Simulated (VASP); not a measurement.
Write the native input for VASP 6.6.1 that does the following.

| Item | Value |
| --- | --- |
| Task | single point |
| Functional | PBE |
| Potentials or basis | VASP PAW PBE potentials, release 64 (Si, Ge_d) |
| Cutoff | 520 eV |
| k mesh | 12 × 12 × 12 |
| Occupations | fermi-dirac, width 0.15 eV |
| Spin | no spin polarisation |
| Dipole correction | no |
| Further INCAR settings | ALGO = Normal; EDIFF = 1e-06; NBANDS = 23 |

The structure of SiGe2 lies in POSCAR:

```
SiGe2
1.0
    0.0000000000      3.1101384213      3.1101384213
    3.1101384213      0.0000000000      3.1101384213
    3.1101384213      3.1101384213      0.0000000000
Si Ge
1 2
Direct
    0.0000000000      0.0000000000      0.0000000000
    0.7500000000      0.7500000000      0.7500000000
    0.2500000000      0.2500000000      0.2500000000
```

These files were run (other wordings do the same):

INCAR

```
  PREC = Accurate
  ENCUT = 520
  EDIFF = 1E-6
  ISMEAR = -1
  SIGMA = 0.15
  LREAL = False
  LASPH = True
  NELM = 60
  ALGO = Normal
  ISIF = 2
  LWAVE = False
  LCHARG = False
  GGA = PE
  NBANDS = 23
```

KPOINTS

```
Automatic mesh
0
Gamma
  12 12 12
```

Potentials or basis: VASP PAW PBE potentials, release 64 (Si, Ge_d).

Command:

```console
$ cat potpaw_PBE.64/Si/POTCAR potpaw_PBE.64/Ge_d/POTCAR > POTCAR
$ mpirun -np 1 vasp_std > vasp.out
```

Results of the run:

The pressure is -0.1 GPa and the band gap on the k mesh is zero (bands 16 and 17 overlap by 2.09 eV).

Run time: 89 s on 1 thread of Intel(R) Xeon(R) Platinum 8375C CPU @ 2.90GHz (Ice Lake), on a shared host, peak memory 0.25 GiB.
